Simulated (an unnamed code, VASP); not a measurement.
# Two plane-wave programs on BaZrO3

File POSCAR:

```
BaZrO3
1.0
    4.1807189696      0.0000000000      0.0000000000
    0.0000000000      4.1807189696      0.0000000000
    0.0000000000      0.0000000000      4.1807189696
Ba Zr O
1 1 3
Direct
    0.0000000000      0.0000000000      0.0000000000
    0.5000000000      0.5000000000      0.5000000000
    0.5000000000      0.5000000000      0.0000000000
    0.0000000000      0.5000000000      0.5000000000
    0.5000000000      0.0000000000      0.5000000000
```

The input INCAR.step1:

```
PREC = Accurate
ENCUT = 520
EDIFF = 1E-5
ISMEAR = 0
SIGMA = 0.01
LREAL = F
LASPH = T
NELM = 120
ALGO = Normal
ISIF = 2
LWAVE = T
NBANDS = 28
GGA = PE
GGA_COMPAT = F
```

Contents of INCAR.step2:

```
PREC = Accurate
ENCUT = 520
EDIFF = 1E-6
ISMEAR = 0
SIGMA = 0.01
LREAL = F
LASPH = T
NELM = 120
ALGO = Normal
ISIF = 2
LWAVE = F
LCHARG = T
GGA = PE
LHFCALC = T
HFSCREEN = 0.2079
PRECFOCK = Normal
LELF = T
LVHAR = T
NBANDS = 28
ISTART = 1
GGA_COMPAT = F
```

KPOINTS

```
regular mesh
0
Gamma
  4 4 4
```

Input for the unnamed code:

```yaml
crystal:
  lattice:
    - [4.1807189696, 0.0, 0.0]
    - [0.0, 4.1807189696, 0.0]
    - [0.0, 0.0, 4.1807189696]
  atoms:
    - { symbol: Ba, position: [0.0, 0.0, 0.0] }
    - { symbol: Zr, position: [0.5, 0.5, 0.5] }
    - { symbol: O, position: [0.5, 0.5, 0.0] }
    - { symbol: O, position: [0.0, 0.5, 0.5] }
    - { symbol: O, position: [0.5, 0.0, 0.5] }
basis:
  ecutwfc: 420
kpoints:
  mp_grid: { grid: [4, 4, 4] }
  band_path:
    path: [[0.0, 0.0, 0.0], [0.0, 0.5, 0.0], [0.5, 0.5, 0.0], [0.5, 0.5, 0.5]]
    npoints: 1
hamiltonian:
  xc: hse06
  pseudopotentials: { kind: paw, paw: { folder: soft_1 } }
scf:
  occupations: { method: fixed }
  n_extra_bands: 5
output:
  forces: true
  stress: true
  eigenvalues: true
  write_density: true
  write_potential: true
  elf: true
  volumetric_format: npy
```

Alike in both runs: task single point; functional HSE06; k mesh 4 × 4 × 4; no spin polarisation.

```csv
,VASP,unnamed code
version,VASP 6.6.1,unnamed code
potentials or method,"VASP PAW PBE potentials, release 64 (Ba_sv, Zr_sv, O)","scalar-relativistic, plane waves, PAW"
plane-wave cutoff (eV),520,420
occupations,"gaussian, width 0.01 eV",fixed
valence electrons in the cell,40,40
```

```tsv
	VASP	unnamed code	unnamed code less VASP
gap on the k mesh at the Fermi level (eV)	4.69	4.74	+0.053
least direct gap on the mesh (eV)	4.97	5.00	+0.025
pressure (GPa)	2.5	1.4	-1.07
```

The unnamed code's warnings: stress exchange threshold loose, stress scf threshold loose.

Neither program's run includes spin-orbit coupling.

Cost of the runs:

|  | unnamed code | VASP |
| --- | --- | --- |
| wall time | 31 s | not given |
| run on | 4 threads | 1 core |
| processor | Intel Xeon Platinum 8259CL (Skylake/Cascade Lake) | Intel Xeon 8259CL |
| launch command | `dft run input.yaml --threads 4 --pin off --max-ram 12288MiB --backend cpu --events-out ev --progress --plain --runs-dir out` | `mpirun -np 1 vasp_std > vasp.out` |

Each time is that of a single run on a shared host, so it is rough. A run may also have computed things that aren't shown. The unnamed code was a development build. These times show the scale of the cost.
